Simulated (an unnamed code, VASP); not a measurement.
Two plane-wave programs on ZrTeSe

```
Zr Se Te
1.0
     3.82106    0.00000    0.00000
    -1.91053    3.30913    0.00000
     0.00000    0.00000   32.00000
Zr Se Te
1 1 1
Direct
  0.00000 0.00000 0.50415
  0.33333 0.66667 0.55131
  0.66667 0.33333 0.44454
```

Alike in both runs: functional PBE; dispersion D3(BJ); k mesh 6 × 6 × 1; occupations gaussian, width 0.1 eV; no spin polarisation.

The unnamed code relaxed the structure, and its values are those at the end. VASP's run is a single point on that final structure, the one shown.

|  | VASP | unnamed code |
| --- | --- | --- |
| version | VASP 6.6.1 | unnamed code |
| potentials or method | VASP PAW PBE potentials, release 64 (Zr_sv, Se, Te), cutoff 400 eV | scalar-relativistic, plane waves, PAW |
| valence electrons in the cell | 24 | 44 |

VASP gave:

```
gap on the k mesh at the Fermi level (eV)  : none
rms of the force components (eV/Å)         : 0.016
work function, face that differs most (eV) : 4.86
```

Problem. Which values does the unnamed code return?

Solution. gap on the k mesh at the Fermi level (eV): none; rms of the force components (eV/Å): 0.011; work function, face that differs most (eV): 4.85.

A gap of «none» marks a metal or a gap that the smearing closes. VASP's potentials hold 24 valence electrons a cell and the unnamed code's 44, so a difference there can come from the potentials and not from the codes.

Neither program's run includes spin-orbit coupling.

Run times:

|  | unnamed code | VASP |
| --- | --- | --- |
| wall time | 72 s | not given |
| run on | 1 thread | 1 core |
| processor | Arm Neoverse V1 | AMD EPYC 9R45 (Zen 5) |
| launch command | `dft run input.yaml --threads 1 --pin off --max-ram 3072MiB --backend cpu --events-out ev --progress --plain --runs-dir out` | `mpirun -np 1 vasp_std > vasp.out` |

Each time is that of a single run on a host shared with other jobs, which can slow it. The unnamed code's time covers its whole relaxation, of 7 steps. The unnamed code was a development build.
